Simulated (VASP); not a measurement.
System: HfSi11N16 (a cell with a defect).

```xyz
28
Lattice="7.6634 0.0000 0.0000 -3.8317 6.6367 0.0000 0.0000 0.0000 5.8523" Properties=species:S:1:pos:R:3 pbc="T T T"
Si   -1.3842    5.4576    2.1755
Si    2.1701    1.5209    0.7353
Si    4.0426    3.9041    0.7374
Si   -0.2991    2.7273    2.1443
Si    1.6092    5.0528    2.1859
Si    5.1703    1.1144    0.7363
Si   -1.3820    5.4595    5.1409
Si    4.1291    3.9720    3.6657
Si   -0.2972    2.7307    5.1673
Si    1.6106    5.0528    5.1264
Si    5.3427    1.1244    3.6629
N    -0.0051    4.4271    2.1636
N     3.7768    2.1696    0.7483
N     4.8502    4.4707    2.1693
N    -1.3953    6.4389    0.7331
N     2.4531    4.6102    0.7304
N     1.2351    2.0314    2.0232
N    -1.1970    2.2699    0.7291
N     5.3060    0.1582    2.2022
N    -0.0027    4.4293    5.1358
N     4.1050    2.2762    3.6866
N     4.8520    4.4757    5.1605
N    -1.4160    6.3001    3.6584
N     2.4385    4.5123    3.6562
N     1.2384    2.0409    5.2996
N    -0.9298    2.1591    3.6568
N     5.3037    0.1574    5.1191
Hf    2.2192    1.6432    3.6610
```

Program: VASP 6.6.1. Alike in all runs: task single point; no spin polarisation; cell as given; k mesh 1 × 1 × 1, shifted.

Order these runs on this cell by their band gap on the k mesh, lowest first.
A. level PBE; potentials or basis VASP PAW PBE potentials, release 64 (Si, N, Hf_pv); cutoff (eV) 520; smearing gaussian 0.01 eV
B. level r2SCAN; potentials or basis VASP PAW PBE potentials, release 64 (Si, N, Hf_pv); cutoff (eV) 580; smearing fermi-dirac 0.01 eV
C. level LDA; potentials or basis VASP PAW LDA potentials, release 64 (Si, N, Hf_pv); cutoff (eV) 520; smearing fermi-dirac 0.01 eV

C (4.26 eV), A (4.43 eV), B (4.94 eV).

Caveats: spin-orbit coupling is left out, which moves the levels of the heavy elements.

A k mesh can miss the band edges.

Wall-clock times with 28 atoms in the input: PBE single point, 4 min on one MPI rank of Intel Xeon (Emerald Rapids); r2SCAN single point, 7.7 min on one MPI rank of Intel Xeon 8481C; LDA single point, 8 min on one MPI rank of Intel Xeon 8481C. Launch command: `mpirun -np 1 vasp_std > vasp.out`. This isn't a like-for-like benchmark. The hosts were shared with other jobs, which can slow a run.
